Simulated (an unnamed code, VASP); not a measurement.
Rh: VASP beside the unnamed code

INCAR

```
PREC     = Accurate       # precision mode
ENCUT    = 520            # plane-wave cutoff, eV
EDIFF    = 1E-6           # SCF threshold, eV
ISMEAR   = -1             # smearing method
SIGMA    = 0.1            # smearing width, eV
LREAL    = False          # projectors in reciprocal space
LASPH    = True           # aspherical terms in the spheres
NELM     = 100            # most SCF steps
ALGO     = Normal         # electronic algorithm
ISIF     = 2              # what is computed and relaxed
LWAVE    = False          # write WAVECAR
LCHARG   = False          # write CHGCAR
GGA      = PE             # functional
NBANDS   = 22             # bands
```

Contents of KPOINTS:

```
regular mesh
0
Gamma
  22 22 12
```

File POSCAR:

```
Rh
1.0
    2.7612769577      0.0000000000      0.0000000000
   -1.3806384788      2.3913359923      0.0000000000
    0.0000000000      0.0000000000      4.4501519154
Rh
2
Direct
    0.3333333333      0.6666666667      0.2500000000
    0.6666666667      0.3333333333      0.7500000000
```

Input for the unnamed code:

```yaml
crystal:
  lattice:
    - [2.7612769577, 0.0, 0.0]
    - [-1.3806384788, 2.3913359923, 0.0]
    - [0.0, 0.0, 4.4501519154]
  atoms:
    - { symbol: Rh, position: [0.3333333333, 0.6666666667, 0.25] }
    - { symbol: Rh, position: [0.6666666667, 0.3333333333, 0.75] }
hamiltonian:
  xc: pbe
  pseudopotentials:
    kind: paw
    paw:
      Rh: "pseudopotentials/Rh.paw"
basis:
  ecutwfc: 420
  fft_grid_basis: typed
kpoints:
  mp_grid: { grid: [22, 22, 12], shift: [0, 0, 0] }
magnetization:
  spin_polarized: false
scf:
  occupations: { method: fermi_dirac, width: 0.1 }
output:
  stress: true
```

Alike in both runs: task single point; functional PBE; k mesh 22 × 22 × 12; occupations fermi-dirac, width 0.1 eV; no spin polarisation.

|  | VASP | unnamed code |
| --- | --- | --- |
| version | VASP 6.6.1 | unnamed code |
| potentials or method | VASP PAW PBE potentials, release 64 (Rh_pv) | plane waves (420 eV) with PAW, scalar-relativistic |
| plane-wave cutoff (eV) | 520 | 420 |
| valence electrons in the cell | 30 | 34 |

|  | VASP | unnamed code | unnamed code less VASP |
| --- | --- | --- | --- |
| pressure (GPa) | -8.9 | -9.0 | -0.03 |
| traceless stress, the component that is largest in VASP (GPa) | -0.14 | -0.16 | -0.016 |

VASP's potentials hold 30 valence electrons a cell and the unnamed code's 34, so a difference there can come from the potentials and not from the codes.
